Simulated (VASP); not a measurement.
Wanted: the native input for a VASP 6.6.1 run.

- Task: single point
- Functional: LDA
- Potentials or basis: VASP PAW LDA potentials, release 64 (Si, N)
- Cutoff: 520 eV
- k mesh: 6 × 6 × 6
- Occupations: gaussian, width 0.15 eV
- Spin: no spin polarisation
- Dipole correction: no
- Further INCAR settings: ALGO = Normal; EDIFF = 1e-06; NBANDS = 28

The structure of Si8N (a cell with a defect) lies in POSCAR:

```
Si8N
1.0
    4.6579848274      2.6892887940      1.8598059153
   -4.6579848274      2.6892887940      1.8598059153
    0.0000000000     -5.3785775880      1.8598059153
Si N
8 1
Direct
    0.0230623328      0.7214165780      0.5253456073
    0.9769376672      0.2785834220      0.4746543927
    0.7155045384      0.7155045384      0.7155045384
    0.2785834220      0.4746543927      0.9769376672
    0.4746543927      0.9769376672      0.2785834220
    0.7214165780      0.5253456073      0.0230623328
    0.2844954616      0.2844954616      0.2844954616
    0.5253456073      0.0230623328      0.7214165780
    0.3214165780      0.5253456073     -0.3769376672
```

The input as run:

INCAR

```
ALGO = Normal ; EDIFF = 1E-6
ENCUT = 520 ; GGA_COMPAT = False
ISIF = 2 ; ISMEAR = 0
LASPH = True ; LCHARG = False
LREAL = False ; LWAVE = False
NBANDS = 28 ; NELM = 120
PREC = Accurate ; SIGMA = 0.15
```

KPOINTS

```
k-points
0
Gamma
  6 6 6
```

Potentials or basis: VASP PAW LDA potentials, release 64 (Si, N).

Run with:

```sh
$ cat potpaw_LDA.64/Si/POTCAR potpaw_LDA.64/N/POTCAR > POTCAR
$ mpirun -np 1 vasp_std > vasp.out
```

It gave:

| Property | Result |
| --- | --- |
| Pressure | 7.7 GPa |
| Largest force | 3.934 eV/Å |
| Band gap on the k mesh | zero (an odd number of electrons rules out a gap without spin polarisation) |

Caveat: an odd number of electrons without spin polarisation forces a metal; a magnetic or distorted state may lie lower.

Wall time 10 min on 1 thread of Oxide Virtual Turin-like Processor (shared host), peak memory 0.39 GiB.
